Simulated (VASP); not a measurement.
Runs of VASP 6.6.1 on RaS. The structure is that of space group F-43m (No. 216), or close to it. The cells are those of the table. 

```tsv
cell	k mesh	smearing	gap on the mesh (eV)	pressure (GPa)
a = 5.155 Å, angles 60.0°, 2 atoms	4 × 4 × 4	gaussian 0.1 eV	2.14	-0.5
a = 5.334 Å, angles 60.0°, 2 atoms	4 × 4 × 4	gaussian 0.1 eV	(c)	-2.4
a = 5.467 Å, angles 60.0°, 2 atoms	4 × 4 × 4	gaussian 0.1 eV	(a)	-3.3
a = 5.244 Å, angles 60.0°, 2 atoms	4 × 4 × 4	gaussian 0.1 eV	(d)	-1.6
a = 5.120 Å, angles 60.0°, 2 atoms	8 × 8 × 8	gaussian 0.02 eV	2.17	0.0
a = 5.426 Å, angles 60.0°, 2 atoms	4 × 4 × 4	gaussian 0.1 eV	1.95	(b)
```

Alike in all rows: task single point; level PBE; potentials or basis VASP PAW PBE potentials, release 64 (Ra_sv, S); no spin polarisation; cutoff (eV) 500.

Q: Fill in the values left out.

A: (a) 1.91; (b) -3.1; (c) 2.02; (d) 2.08.

Caveats: spin-orbit coupling is left out, which moves the levels of the heavy elements; the cell stands under tension (at least some runs).

A k mesh can miss the band edges, and the runs leave out spin-orbit coupling on Ra.

Run times: 6 timed runs behind this (PBE single point; inputs of 2 atoms) took 24 to 70 s of wall time each (median 27 s), on one MPI rank of Intel Xeon Platinum 8259CL (Skylake/Cascade Lake). Launch command: `mpirun -np 1 vasp_std > vasp.out`. The hosts were shared with other jobs, which can slow a run.
